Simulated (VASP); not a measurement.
# HfH3 (Pmm2) in VASP: notebook, part 2 of 2

VASP 6.6.1. The steps go on from the part before.

### Step 3. Single point, PBEsol

Contents of INCAR:

```
SYSTEM = HfH3
PREC = Accurate
ENCUT = 520
EDIFF = 1E-7
ISMEAR = -1
SIGMA = 0.1
LREAL = .FALSE.
LASPH = .TRUE.
NELM = 60
ALGO = Normal
ISIF = 2
LWAVE = .FALSE.
LCHARG = .FALSE.
GGA = PS
NBANDS = 14
```

Contents of KPOINTS:

```
regular mesh
0
G
  8 8 8
  0 0 0
```

Contents of POSCAR:

```
HfH3
1.0
    3.0845540000      0.0000000000      0.0000000000
    0.0000000000      3.0845540000      0.0000000000
    0.0000000000      0.0000000000      3.0845540000
Hf H
1 3
Direct
    0.0000000000      0.0000000000      0.0000000000
    0.0000000000      0.5000000000      0.5000000000
    0.5000000000      0.0000000000      0.5000000000
    0.5324195978      0.5000000000      0.0000000000
```

Potentials or basis: VASP PAW PBE potentials, release 64 (Hf_pv, H).

Launch:

```sh
$ cat potpaw_PBE.64/Hf_pv/POTCAR potpaw_PBE.64/H/POTCAR > POTCAR
$ mpirun -np 1 vasp_std > vasp.out
```

OUTCAR:

```text
SYSTEM = HfH3
   PREC = Accurate
   ENCUT = 520
   EDIFF = 1E-7
   ISMEAR = -1
   LREAL = .FALSE.
   LASPH = .TRUE.
   NELM = 60
   ISIF = 2
   GGA = PS

 ion  position               nearest neighbor table
   1  0.000  0.000  0.000-   4 2.11   4 2.11   2 2.18   2 2.18   3 2.18   2 2.18   3 2.18   2 2.18
                             3 2.18   3 2.18   4 2.25   4 2.25
   2  0.000  0.500  0.500-   1 2.18   1 2.18   1 2.18   1 2.18
   3  0.500  0.000  0.500-   1 2.18   1 2.18   1 2.18   1 2.18
   4  0.532  0.500  0.000-   1 2.11   1 2.11   1 2.25   1 2.25

  LATTYP: Found a simple cubic cell.
 ALAT       =     3.0845540000

  Lattice vectors:

 A1 = (   3.0845540000,   0.0000000000,   0.0000000000)
 A2 = (   0.0000000000,   3.0845540000,   0.0000000000)
 A3 = (   0.0000000000,   0.0000000000,   3.0845540000)

Analysis of symmetry for initial positions (statically):
=====================================================================
 Subroutine PRICEL returns:
 Original cell was already a primitive cell.

 Routine SETGRP: Setting up the symmetry group for a
 simple cubic supercell.

 Subroutine GETGRP returns: Found  4 space group operations
[... 189 lines left out ...]
     13      12.8897      0.00000
     14      12.9784      0.00000
[... 377 lines left out ...]
      1     -26.5471      2.00000
      2     -26.0596      2.00000
      3     -25.9593      2.00000
      4      -3.8900      2.00000
      5      -0.8630      2.00000
      6       2.2030      2.00000
      7       4.7161      1.56210
      8       6.3526      0.00000
      9       8.2519      0.00000
     10       8.9519      0.00000
     11      10.6376      0.00000
     12      12.4543      0.00000
     13      17.2967      0.00000
     14      18.0128      0.00000

 [... further k-points ...]

------------------------ aborting loop because EDIFF is reached ----------------------------------------

  FORCE on cell =-STRESS in cart. coord.  units (eV):
  Direction    XX          YY          ZZ          XY          YZ          ZX
  --------------------------------------------------------------------------------------
  -------------------------------------------------------------------------------------
  Total       -0.7787304     -0.8061541     -0.8846015      0.0000000      0.0000000      0.0000000
  in kB      -42.5128842    -44.0100149    -48.2926587      0.0000000      0.0000000      0.0000000
  external PRESSURE =     -44.9385193 kB  Pullay stress =       0.0000000 kB

 VOLUME and BASIS-vectors are now :
 -----------------------------------------------------------------------------
  energy-cutoff  :      520.00
  volume of cell :       29.35
      direct lattice vectors                 reciprocal lattice vectors
     3.084554000  0.000000000  0.000000000     0.324195978  0.000000000  0.000000000
     0.000000000  3.084554000  0.000000000     0.000000000  0.324195978  0.000000000
     0.000000000  0.000000000  3.084554000     0.000000000  0.000000000  0.324195978

 POSITION                                       TOTAL-FORCE (eV/Angst)
 -----------------------------------------------------------------------------------
      0.00000      0.00000      0.00000         0.189102      0.000000      0.000000
      0.00000      1.54228      1.54228         0.078844      0.000000      0.000000
      1.54228      0.00000      1.54228         0.019874      0.000000      0.000000
      1.64228      1.54228      0.00000        -0.287821      0.000000      0.000000
 -----------------------------------------------------------------------------------
    total drift:                                0.000048     -0.000000     -0.000000

  FREE ENERGIE OF THE ION-ELECTRON SYSTEM (eV)
  ---------------------------------------------------
  free  energy   TOTEN  =       -21.6093789762 eV

  energy  without entropy=      -21.5872948152  energy(sigma->0) =      -21.59833690
```

OSZICAR:

```text
N       E                     dE             d eps       ncg     rms          rms(c)
DAV:   1     0.159761326179E+02    0.15976E+02   -0.64707E+03  3508   0.823E+02
DAV:   2    -0.217931432187E+02   -0.37769E+02   -0.36028E+02  4476   0.181E+02
DAV:   3    -0.227712763682E+02   -0.97813E+00   -0.97294E+00  4282   0.206E+01
DAV:   4    -0.227755127741E+02   -0.42364E-02   -0.42359E-02  4172   0.166E+00
DAV:   5    -0.227755427877E+02   -0.30014E-04   -0.30013E-04  4392   0.118E-01    0.450E+01
DAV:   6    -0.217629608311E+02    0.10126E+01   -0.72452E-01  3920   0.638E+00    0.302E+01
DAV:   7    -0.216819622271E+02    0.80999E-01   -0.83431E-01  4142   0.668E+00    0.551E+00
DAV:   8    -0.216154328908E+02    0.66529E-01   -0.24396E-01  3758   0.372E+00    0.147E+00
DAV:   9    -0.216092524915E+02    0.61804E-02   -0.19416E-02  4106   0.112E+00    0.299E-01
DAV:  10    -0.216093687558E+02   -0.11626E-03   -0.11025E-03  4394   0.225E-01    0.210E-01
DAV:  11    -0.216093792029E+02   -0.10447E-04   -0.10224E-05  4178   0.263E-02    0.798E-03
DAV:  12    -0.216093789028E+02    0.30010E-06   -0.13485E-06  4442   0.827E-03    0.299E-02
DAV:  13    -0.216093789762E+02   -0.73410E-07   -0.17802E-07  3978   0.344E-03
   1 F= -.21609379E+02 E0= -.21598337E+02  d E =-.220842E-01
```

Wall time 38 s (1 thread of Intel Xeon 8259CL, shared host); peak memory 0.18 GiB.

What came out:

- Free energy: -21.6094 eV
- Pressure: -4.5 GPa
- Largest force: 0.288 eV/Å
- Band gap on the k mesh: zero (an odd number of electrons rules out a gap without spin polarisation)

Forces on the atoms (eV/Å):
```
Hf   0.189  0.000  0.000
H    0.079  0.000  0.000
H    0.020  0.000  0.000
H   -0.288  0.000  0.000
```

Caveat: the cell stands under tension; the PAW data sets were made with another functional, which shifts forces and pressure a little; spin-orbit coupling is left out, which moves the levels of the heavy elements.
